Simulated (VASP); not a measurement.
# Rh (Fm-3m) in VASP: further runs, part 2 of 2

VASP 6.6.1. The steps go on from the part before.

### 4 Single point, PBE

This run uses another cell than the first one, of 14.05 Å³/atom, 1.042 times its volume.

INCAR reads:

```
SYSTEM = Rh
PREC = Accurate
ENCUT = 520
EDIFF = 1E-6
ISMEAR = -1
SIGMA = 0.05
LREAL = .False.
LASPH = .True.
NELM = 100
ALGO = Normal
ISIF = 2
LWAVE = .False.
LCHARG = .True.
GGA = PE
LELF = .True.
LVHAR = .True.
NBANDS = 14
```

KPOINTS reads:

```
Automatic mesh
0
Gamma
  16 16 16
  0 0 0
```

POSCAR reads:

```
Rh
1.0
    0.0000000000      1.9152881739      1.9152881739
    1.9152881739      0.0000000000      1.9152881739
    1.9152881739      1.9152881739      0.0000000000
Rh
1
Direct
    0.0000000000      0.0000000000      0.0000000000
```

Potentials or basis: VASP PAW PBE potentials, release 64 (Rh_pv).

Command:

```console
$ cat potpaw_PBE.64/Rh_pv/POTCAR > POTCAR
$ mpirun -np 1 vasp_std > vasp.out
```

OUTCAR:

```text
SYSTEM = Rh
   PREC = Accurate
   ENCUT = 520
   EDIFF = 1E-6
   ISMEAR = -1
   LREAL = .False.
   LASPH = .True.
   NELM = 100
   ISIF = 2
   GGA = PE

 ion  position               nearest neighbor table
   1  0.000  0.000  0.000-

  LATTYP: Found a face centered cubic cell.
 ALAT       =     3.8305763478

  Lattice vectors:

 A1 = (   0.0000000000,   1.9152881739,   1.9152881739)
 A2 = (   1.9152881739,   0.0000000000,   1.9152881739)
 A3 = (   1.9152881739,   1.9152881739,   0.0000000000)

Analysis of symmetry for initial positions (statically):
=====================================================================
 Subroutine PRICEL returns:
 Original cell was already a primitive cell.

 Routine SETGRP: Setting up the symmetry group for a
 face centered cubic supercell.

 Subroutine GETGRP returns: Found 48 space group operations
 (whereof 48 operations were pure point group operations)
 out of a pool of 48 trial point group operations.

The static configuration has the point symmetry O_h .

Analysis of symmetry for dynamics (positions and initial velocities):
=====================================================================
 Subroutine PRICEL returns:
 Original cell was already a primitive cell.

 Routine SETGRP: Setting up the symmetry group for a
 face centered cubic supercell.

 Subroutine GETGRP returns: Found 48 space group operations
 (whereof 48 operations were pure point group operations)
 out of a pool of 48 trial point group operations.

The dynamic configuration has the point symmetry O_h .

 Subroutine INISYM returns: Found 48 space group operations
 (whereof 48 operations are pure point group operations),
 and found     1 'primitive' translations

----------------------------------------------------------------------------------------

                                     Primitive cell

  volume of cell :      14.0518

  direct lattice vectors                    reciprocal lattice vectors
     0.000000000  1.915288174  1.915288174    -0.261057321  0.261057321  0.261057321
     1.915288174  0.000000000  1.915288174     0.261057321 -0.261057321  0.261057321
     1.915288174  1.915288174  0.000000000     0.261057321  0.261057321 -0.261057321

  length of vectors
     2.708626511  2.708626511  2.708626511     0.452164544  0.452164544  0.452164544

  position of ions in fractional coordinates (direct lattice)
     0.000000000  0.000000000  0.000000000

  ion indices of the primitive-cell ions
   primitive index   ion index
                 1           1

----------------------------------------------------------------------------------------

 KPOINTS: Automatic mesh

Automatic generation of k-mesh.
 Grid dimensions read from file:
 generate k-points for:   16   16   16

 Generating k-lattice:

  Cartesian coordinates                     Fractional coordinates (reciprocal lattice)
    -0.016316083  0.016316083  0.016316083     0.062500000  0.000000000  0.000000000
     0.016316083 -0.016316083  0.016316083     0.000000000  0.062500000  0.000000000
     0.016316083  0.016316083 -0.016316083     0.000000000  0.000000000  0.062500000

  Length of vectors
     0.028260284  0.028260284  0.028260284

  Shift w.r.t. Gamma in fractional coordinates (k-lattice)
     0.000000000  0.000000000  0.000000000

 Subroutine IBZKPT returns following result:
 ===========================================

 Found    145 irreducible k-points:

 Following reciprocal coordinates:
            Coordinates               Weight
  0.000000  0.000000  0.000000      1.000000
  0.062500  0.000000  0.000000      8.000000
  0.125000  0.000000  0.000000      8.000000
  0.187500  0.000000  0.000000      8.000000
  0.250000  0.000000  0.000000      8.000000
  0.312500  0.000000  0.000000      8.000000
[... 16 lines left out ...]
 -0.125000  0.062500  0.000000     24.000000
 -0.062500  0.062500  0.000000     12.000000
 [... further k-points ...]
   k-points           NKPTS =    145   k-points in BZ     NKDIM =    145   number of bands    NBANDS=     14
   number of dos      NEDOS =    301   number of ions     NIONS =      1
   total plane-waves  NPLWV =   8000
   dimension x,y,z NGX =    20 NGY =   20 NGZ =   20
   dimension x,y,z NGXF=    40 NGYF=   40 NGZF=   40
   ions per type =               1
   NGX,Y,Z   is equivalent  to a cutoff of  12.28, 12.28, 12.28 a.u.
   NGXF,Y,Z  is equivalent  to a cutoff of  24.55, 24.55, 24.55 a.u.
 SYSTEM =  Rh
   PREC   = accura    normal or accurate (medium, high low for compatibility)
   ISTART =      0    job   : 0-new  1-cont  2-samecut
   ICHARG =      2    charge: 1-file 2-atom 10-const
   ISPIN  =      1    spin polarized calculation?
   LNONCOLLINEAR =      F non collinear calculations
   LSORBIT =      F    spin-orbit coupling
   LASPH  =      T    aspherical Exc in radial PAW
   ENCUT  =  520.0 eV  38.22 Ry    6.18 a.u.   5.04  5.04  5.04*2*pi/ulx,y,z
   NELM   =    100;   NELMIN=  2; NELMDL= -5     # of ELM steps
   EDIFF  = 0.1E-05   stopping-criterion for ELM
   LREAL  =      F    real-space projection
   EDIFFG = 0.1E-04   stopping-criterion for IOM
   NSW    =      0    number of steps for IOM
   IBRION =     -1    ionic relax: 0-MD 1-quasi-New 2-CG
   NFREE  =      0    steps in history (QN), initial steepest desc. (CG)
   ISIF   =      2    stress and relaxation
   ISYM   =      2    0-nonsym 1-usesym 2-fastsym
   POTIM  = 0.5000    time-step for ionic-motion
   TEBEG  =    0.0;   TEEND  =   0.0 temperature during run
   PSTRESS=    0.0 pullay stress
   NELECT =      15.0000    total number of electrons
   NUPDOWN=      -1.0000    fix difference up-down
   EMIN   =  10.00;   EMAX   =-10.00  energy-range for DOS
   EFERMI =   0.00;   METHOD = LEGACY
   ISMEAR =    -1;   SIGMA  =   0.05  broadening in eV -4-tet -1-fermi 0-gaus
   EFERMI_NEDOS =   21; number of points for ismear=-14 and -15
   IALGO  =     38    algorithm
   IMIX   =      4    mixing-type and parameters
     AMIX     =   0.40;   BMIX     =  1.00
     AMIX_MAG =   1.60;   BMIX_MAG =  1.00
  volume/ion in A,a.u.               =      14.05        94.83
  Fermi-wavevector in a.u.,A,eV,Ry     =   1.673123  3.161743 38.087327  2.799340
  Thomas-Fermi vector in A             =   2.758149
   LORBIT       =      0    0 simple, 1 ext, 2 COOP (PROOUT), +10 PAW based schemes
   GGA     = PE    functional components
   LHFCALC =     F    Hartree Fock is set to
   AEXX    =    0.0000 exact exchange contribution
   IVDW    =     0    specifies the selected vdW correction
   LEPSILON=     F    determine dielectric tensor
   LRPA    =     F    only Hartree local field effects (RPA)
 non-spin polarized calculation
  energy-cutoff  :      520.00
  volume of cell :       14.05
 maximum number of plane-waves:       391
   NGX =  9   NGY =  9   NGZ =  9

 number of electron      15.0000003 magnetization

 Free energy of the ion-electron system (eV)
  ---------------------------------------------------
  ext. energy  EPLUGINS =         0.00000000
  ---------------------------------------------------
  free energy    TOTEN  =        -7.26402262 eV

  energy without entropy =       -7.25159397  energy(sigma->0) =       -7.25780830

 E-fermi :  11.4985     XC(G=0): -13.8909

 val. band max:       11.4956224824   @ k =  -0.3750   0.2500   0.0000
 cond. band min:      11.5000048282   @ k =  -0.3750   0.0625   0.0000
 fundamental gap:      0.0043823457
 Fermi energy:        11.4984880845

 k-point     1 :       0.0000    0.0000    0.0000
  band No.  band energies     occupation
      1     -34.8312      2.00000
      2     -34.8312      2.00000
      3     -34.8312      2.00000
      4       3.7093      2.00000
      5       8.5345      2.00000
      6       8.5345      2.00000
      7       8.5345      2.00000
      8      10.5496      2.00000
      9      10.5496      2.00000
     10      27.5169      0.00000
     11      32.1089      0.00000
     12      32.8546      0.00000
     13      32.8546      0.00000
     14      32.8546      0.00000
[... 375 lines left out ...]
 k-point    24 :      -0.0625    0.0625    0.0000
  band No.  band energies     occupation
      1     -34.8953      2.00000
      2     -34.8507      2.00000
      3     -34.8363      2.00000
      4       4.1132      2.00000
      5       8.3421      2.00000
      6       8.6759      2.00000
      7       8.7217      2.00000
      8      10.3705      2.00000
      9      10.5746      2.00000
     10      28.0722      0.00000
     11      31.1668      0.00000
     12      32.1097      0.00000
     13      32.8786      0.00000
     14      33.6891      0.00000

 [... further k-points ...]

------------------------ aborting loop because EDIFF is reached ----------------------------------------

  FORCE on cell =-STRESS in cart. coord.  units (eV):
  Direction    XX          YY          ZZ          XY          YZ          ZX
  --------------------------------------------------------------------------------------
  -------------------------------------------------------------------------------------
  Total        0.0021545      0.0021545      0.0021545      0.0000000      0.0000000      0.0000000
  in kB        0.2456539      0.2456539      0.2456539      0.0000000      0.0000000      0.0000000
  external PRESSURE =       0.2456539 kB  Pullay stress =       0.0000000 kB

 VOLUME and BASIS-vectors are now :
 -----------------------------------------------------------------------------
  energy-cutoff  :      520.00
  volume of cell :       14.05
      direct lattice vectors                 reciprocal lattice vectors
     0.000000000  1.915288174  1.915288174    -0.261057321  0.261057321  0.261057321
     1.915288174  0.000000000  1.915288174     0.261057321 -0.261057321  0.261057321
     1.915288174  1.915288174  0.000000000     0.261057321  0.261057321 -0.261057321

 POSITION                                       TOTAL-FORCE (eV/Angst)
 -----------------------------------------------------------------------------------
      0.00000      0.00000      0.00000        -0.000000      0.000000     -0.000000
 -----------------------------------------------------------------------------------
    total drift:                                0.000000      0.000000      0.000000

  FREE ENERGIE OF THE ION-ELECTRON SYSTEM (eV)
  ---------------------------------------------------
  free  energy   TOTEN  =        -7.2640226248 eV

  energy  without entropy=       -7.2515939682  energy(sigma->0) =       -7.25780830
```

OSZICAR:

```text
N       E                     dE             d eps       ncg     rms          rms(c)
DAV:   1     0.118883557863E+03    0.11888E+03   -0.87893E+03  4090   0.114E+03
DAV:   2    -0.618102657178E+01   -0.12506E+03   -0.11945E+03  4588   0.339E+02
DAV:   3    -0.775843723734E+01   -0.15774E+01   -0.15749E+01  4768   0.418E+01
DAV:   4    -0.776423301520E+01   -0.57958E-02   -0.57956E-02  4780   0.261E+00
DAV:   5    -0.776428553147E+01   -0.52516E-04   -0.52517E-04  4798   0.218E-01    0.961E+00
DAV:   6    -0.728158706568E+01    0.48270E+00   -0.84235E-01  4330   0.125E+01    0.329E+00
DAV:   7    -0.726732199542E+01    0.14265E-01   -0.17410E-02  4678   0.150E+00    0.159E+00
DAV:   8    -0.726414119355E+01    0.31808E-02   -0.32544E-03  4324   0.763E-01    0.170E-01
DAV:   9    -0.726402071264E+01    0.12048E-03   -0.10595E-04  4360   0.143E-01    0.113E-02
DAV:  10    -0.726402251297E+01   -0.18003E-05   -0.32633E-06  4696   0.221E-02    0.279E-03
DAV:  11    -0.726402262482E+01   -0.11185E-06   -0.30997E-07  2156   0.771E-03
   1 F= -.72640226E+01 E0= -.72578083E+01  d E =-.124287E-01
```

It took 16 s on 1 thread of Intel Xeon Platinum 8259CL at 2.50GHz (Skylake/Cascade Lake), shared host; peak memory 0.14 GiB.

What came out:

| Item | Value |
| --- | --- |
| Free energy | -7.2640 eV |
| Pressure | 0.0 GPa |

### 5 Single point, PBE

This run uses another cell than the first one, of 14.05 Å³/atom, 1.042 times its volume.

INCAR reads:

```
PREC     = Accurate       # precision mode
ENCUT    = 520            # plane-wave cutoff, eV
EDIFF    = 1E-7           # SCF threshold, eV
ISMEAR   = -1             # smearing method
SIGMA    = 0.05           # smearing width, eV
LREAL    = False          # projectors in reciprocal space
LASPH    = True           # aspherical terms in the spheres
NELM     = 60             # most SCF steps
ALGO     = Normal         # electronic algorithm
ISIF     = 2              # what is computed and relaxed
LWAVE    = False          # write WAVECAR
LCHARG   = False          # write CHGCAR
GGA      = PE             # functional
NBANDS   = 14             # bands
```

KPOINTS reads:

```
Automatic mesh
0
Gamma
  16 16 16
```

POSCAR is that of step 4.

Potentials or basis: VASP PAW PBE potentials, release 64 (Rh_pv).

Command:

```console
$ cat potpaw_PBE.64/Rh_pv/POTCAR > POTCAR
$ mpirun -np 1 vasp_std > vasp.out
```

OUTCAR:

```text
PREC = Accurate
   ENCUT = 520
   EDIFF = 1E-7
   ISMEAR = -1
   LREAL = False
   LASPH = True
   NELM = 60
   ISIF = 2
   GGA = PE

 ion  position               nearest neighbor table
   1  0.000  0.000  0.000-

  LATTYP: Found a face centered cubic cell.
 ALAT       =     3.8305763478

  Lattice vectors:

 A1 = (   0.0000000000,   1.9152881739,   1.9152881739)
 A2 = (   1.9152881739,   0.0000000000,   1.9152881739)
 A3 = (   1.9152881739,   1.9152881739,   0.0000000000)

Analysis of symmetry for initial positions (statically):
=====================================================================
 Subroutine PRICEL returns:
 Original cell was already a primitive cell.

 Routine SETGRP: Setting up the symmetry group for a
 face centered cubic supercell.

 Subroutine GETGRP returns: Found 48 space group operations
 (whereof 48 operations were pure point group operations)
 out of a pool of 48 trial point group operations.

The static configuration has the point symmetry O_h .

Analysis of symmetry for dynamics (positions and initial velocities):
[... 167 lines left out ...]
      3     -34.8313      2.00000
      4       3.7093      2.00000
      5       8.5345      2.00000
      6       8.5345      2.00000
      7       8.5345      2.00000
      8      10.5496      2.00000
      9      10.5496      2.00000
     10      27.5169      0.00000
     11      32.1087      0.00000
     12      32.8546      0.00000
     13      32.8546      0.00000
     14      32.8546      0.00000
[... 377 lines left out ...]
      1     -34.8954      2.00000
      2     -34.8508      2.00000
      3     -34.8364      2.00000
      4       4.1132      2.00000
      5       8.3421      2.00000
      6       8.6758      2.00000
      7       8.7217      2.00000
      8      10.3705      2.00000
      9      10.5745      2.00000
     10      28.0722      0.00000
     11      31.1668      0.00000
     12      32.1094      0.00000
     13      32.8787      0.00000
     14      33.6891      0.00000

 [... further k-points ...]

------------------------ aborting loop because EDIFF is reached ----------------------------------------

  FORCE on cell =-STRESS in cart. coord.  units (eV):
  Direction    XX          YY          ZZ          XY          YZ          ZX
  --------------------------------------------------------------------------------------
  -------------------------------------------------------------------------------------
  Total        0.0031456      0.0031456      0.0031456      0.0000000      0.0000000      0.0000000
  in kB        0.3586606      0.3586606      0.3586606      0.0000000      0.0000000      0.0000000
  external PRESSURE =       0.3586606 kB  Pullay stress =       0.0000000 kB

 VOLUME and BASIS-vectors are now :
 -----------------------------------------------------------------------------
  energy-cutoff  :      520.00
  volume of cell :       14.05
      direct lattice vectors                 reciprocal lattice vectors
     0.000000000  1.915288174  1.915288174    -0.261057321  0.261057321  0.261057321
     1.915288174  0.000000000  1.915288174     0.261057321 -0.261057321  0.261057321
     1.915288174  1.915288174  0.000000000     0.261057321  0.261057321 -0.261057321

 POSITION                                       TOTAL-FORCE (eV/Angst)
 -----------------------------------------------------------------------------------
      0.00000      0.00000      0.00000         0.000000      0.000000      0.000000
 -----------------------------------------------------------------------------------
    total drift:                                0.000000      0.000000      0.000000

  FREE ENERGIE OF THE ION-ELECTRON SYSTEM (eV)
  ---------------------------------------------------
  free  energy   TOTEN  =        -7.2640225982 eV

  energy  without entropy=       -7.2515939016  energy(sigma->0) =       -7.25780825
```

stdout:

```text
POSCAR found type information on POSCAR Rh
 POSCAR found :  1 types and       1 ions
 scaLAPACK will be used
 LDA part: xc-table for (Slater+PW92), standard interpolation
 POSCAR, INCAR and KPOINTS ok, starting setup
 FFT: planning ... GRIDC
 FFT: planning ... GRID_SOFT
 FFT: planning ... GRID
 WAVECAR not read
 entering main loop
```

Run time: 16 s. Hardware: 1 thread of Intel Xeon Platinum 8259CL at 2.50GHz (Skylake/Cascade Lake), shared host; peak memory 0.14 GiB.

Results:

* Free energy: -7.2640 eV
* Pressure: 0.0 GPa

Levels at points of the mesh, in eV from the Fermi level:
```tsv
k point	band 3	band 4	band 5	band 6	band 7	band 8	band 9	band 10	band 11	band 12
(0.00, 0.00, 0.00)	-46.33	-7.79	-2.96	-2.96	-2.96	-0.95	-0.95	16.02	20.61	21.36
(0.50, 0.00, 0.00)	-46.42	-5.93	-3.04	-3.04	0.56	0.56	0.77	8.43	15.52	20.61
(0.50, 0.50, 0.00)	-46.58	-6.10	-5.74	0.53	0.96	0.96	3.25	12.01	13.21	13.21
```

### 6 Single point, PBE (volume scaled by 1.02)

INCAR reads:

```
SYSTEM = Rh
PREC = Accurate
ENCUT = 520
EDIFF = 1E-6
ISMEAR = -1
SIGMA = 0.05
LREAL = .FALSE.
LASPH = .TRUE.
NELM = 60
ALGO = Normal
ISIF = 2
LWAVE = .FALSE.
LCHARG = .TRUE.
GGA = PE
LELF = .TRUE.
LVHAR = .TRUE.
NBANDS = 14
```

KPOINTS reads:

```
regular mesh
0
G
  16 16 16
  0 0 0
```

POSCAR reads:

```
Rh
1.0
    0.0000000000      1.9279725712      1.9279725712
    1.9279725712      0.0000000000      1.9279725712
    1.9279725712      1.9279725712      0.0000000000
Rh
1
Direct
    0.0000000000      0.0000000000      0.0000000000
```

Potentials or basis: VASP PAW PBE potentials, release 64 (Rh_pv).

Command:

```console
$ cat potpaw_PBE.64/Rh_pv/POTCAR > POTCAR
$ mpirun -np 1 vasp_std > vasp.out
```

It took 16 s on 1 thread of Intel Xeon Platinum 8259CL at 2.50GHz (Skylake/Cascade Lake), shared host; peak memory 0.14 GiB.

It converged, with:

- Free energy: -7.2599 eV
- Pressure: -4.8 GPa

Levels at points of the mesh, in eV from the Fermi level:
```csv
k point,band 3,band 4,band 5,band 6,band 7,band 8,band 9,band 10,band 11,band 12
"(0.00, 0.00, 0.00)",-46.30,-7.64,-2.87,-2.87,-2.87,-0.92,-0.92,16.03,20.67,21.25
"(0.50, 0.00, 0.00)",-46.38,-5.77,-2.94,-2.94,0.54,0.54,0.79,8.23,15.52,20.67
"(0.50, 0.50, 0.00)",-46.53,-5.92,-5.57,0.51,0.93,0.93,3.23,11.77,13.09,13.09
```

Caveat: the cell differs from its parent crystal (volume scaled by 1.02).

### 7 Summary

| cell | gap on the mesh (eV) | pressure (GPa) |
| --- | --- | --- |
| a = 2.672 Å, angles 60.0°, 1 atom | none | 11.7 |
| a = 2.690 Å, angles 60.0°, 1 atom | none | 5.5 |
| a = 2.709 Å, angles 60.0°, 1 atom | none | 0.0 |
| a = 2.727 Å, angles 60.0°, 1 atom | none | -4.8 |

Alike in all rows: task single point; level PBE; potentials or basis VASP PAW PBE potentials, release 64 (Rh_pv); no spin polarisation; k mesh 16 × 16 × 16; cutoff (eV) 520; smearing fermi-dirac 0.05 eV.

Total energies depend on the potentials used, so only differences within one code and one set of settings carry meaning.
